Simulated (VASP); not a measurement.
RbGeF3, 5 atoms in the cell. It takes space group P4/mmm (No. 123, tetragonal). The conventional cell has a = 4.424 Å, b = 4.424 Å, c = 4.336 Å, α = 90.00°, β = 90.00°, γ = 90.00°. Within 4.1 Å of Rb (site symmetry 4/mmm) lie 12 F at 3.10 to 3.13 Å and 8 Ge at 3.81 Å. Ge (site symmetry 4/mmm) has 6 F at 2.17 to 2.21 Å within 2.9 Å. F (site symmetry mmm) has 2 Ge at 2.21 Å within 2.9 Å. Within 2.9 Å of F (site symmetry 4/mmm) lie 2 Ge at 2.17 Å.  This cell differs from its parent crystal: uniaxial x strain -2.0%.

* Program: VASP 6.6.1
* Task: single point
* Functional: PBE
* Potentials or basis: VASP PAW PBE potentials, release 64 (Rb_sv, Ge_d, F)
* Cutoff: 520 eV
* k mesh: 6 × 6 × 6
* Occupations: fermi-dirac, width 0.02 eV
* Spin: no spin polarisation
* Dipole correction: no
* Further INCAR settings: ALGO = Normal; EDIFF = 1e-07; NBANDS = 30

Potentials or basis: VASP PAW PBE potentials, release 64 (Rb_sv, Ge_d, F).

Run with:

```bash
$ cat potpaw_PBE.64/Rb_sv/POTCAR potpaw_PBE.64/Ge_d/POTCAR potpaw_PBE.64/F/POTCAR > POTCAR
$ mpirun -np 1 vasp_std > vasp.out
```

Hardware: 1 thread of Intel(R) Xeon(R) 6975P-C (Granite Rapids), with other jobs on the host.

Task: How long does it take, and how much memory?

Result: It took 40 s on 1 thread of Intel(R) Xeon(R) 6975P-C (Granite Rapids) (shared host), peak memory 0.25 GiB. Counts: scf iterations 15, k points 40.
